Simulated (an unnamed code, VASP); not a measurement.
## As: VASP beside the unnamed code

The input INCAR:

```
  PREC = Accurate
  ENCUT = 500
  EDIFF = 1E-7
  ISMEAR = 0
  SIGMA = 0.1
  LREAL = F
  LASPH = T
  NELM = 300
  ALGO = All
  ISIF = 3
  LWAVE = F
  LCHARG = F
  GGA = PE
  IBRION = 2
  NSW = 90
  EDIFFG = -0.04
  GGA_COMPAT = F
  NELMIN = 4
  ISEARCH = 1
  KPAR = 4
```

File KPOINTS:

```
regular mesh
0
Gamma
  4 4 6
```

The input POSCAR:

```
As
1.0
    4.8368613460      0.0000000000      0.0000000000
   -0.5195936470      4.2247443424      0.0000000000
    0.9442620445     -0.7446297700      3.3637436558
As
3
Direct
    0.8708629616      0.5737687732      0.1128282962
    0.4395278009      0.1575951818      0.9679439745
    0.7587305734      0.8399220590      0.9908390200
```

Input for the unnamed code:

```yaml
crystal:
  lattice:
    - [4.836861346, 0.0, 0.0]
    - [-0.519593647, 4.2247443424, 0.0]
    - [0.9442620445, -0.74462977, 3.3637436558]
  atoms:
    - { symbol: As, position: [0.8708629616, 0.5737687732, 0.1128282962] }
    - { symbol: As, position: [0.4395278009, 0.1575951818, 0.9679439745] }
    - { symbol: As, position: [0.7587305734, 0.839922059, 0.99083902] }
basis:
  ecutwfc: 420
kpoints:
  mp_grid: { grid: [4, 4, 6] }
hamiltonian:
  xc: pbe
scf:
  occupations: { method: gaussian, width: 0.1 }
  lower_state_search: "off"
output:
  forces: true
  stress: true
  eigenvalues: true
relax:
  adjacent_minimum: "off"
  f_tol: 0.04
  max_steps: 70
  cell: { stress_tol: 0.4 }
```

Alike in both runs: task relaxation of cell and atoms; functional PBE; k mesh 4 × 4 × 6; occupations gaussian, width 0.1 eV; no spin polarisation.

|  | VASP | unnamed code |
| --- | --- | --- |
| version | VASP 6.6.1 | unnamed code |
| potentials or method | VASP PAW PBE potentials, release 64 (As) | scalar-relativistic, plane waves, PAW |
| plane-wave cutoff (eV) | 500 | 420 |
| valence electrons in the cell | 15 | 45 |

```tsv
	VASP	unnamed code	unnamed code less VASP
gap on the k mesh at the Fermi level, each at its own relaxed structure (eV)	none	none	-
relaxed volume (Å³/atom)	27.91	27.08	-0.830
relaxed length of the cell vector where the two differ most in proportion (Å)	5.329	3.477	-1.8521
```

A gap of «none» marks a metal or a gap that the smearing closes. One of these differences is far larger than is usual between the two programs; its cause wasn't traced. VASP's potentials hold 15 valence electrons a cell and the unnamed code's 45, so a difference there can come from the potentials and not from the codes.

The k mesh is coarse, so the values compare programs but aren't converged. Noted on VASP's run: the volume moved by over 15 %.
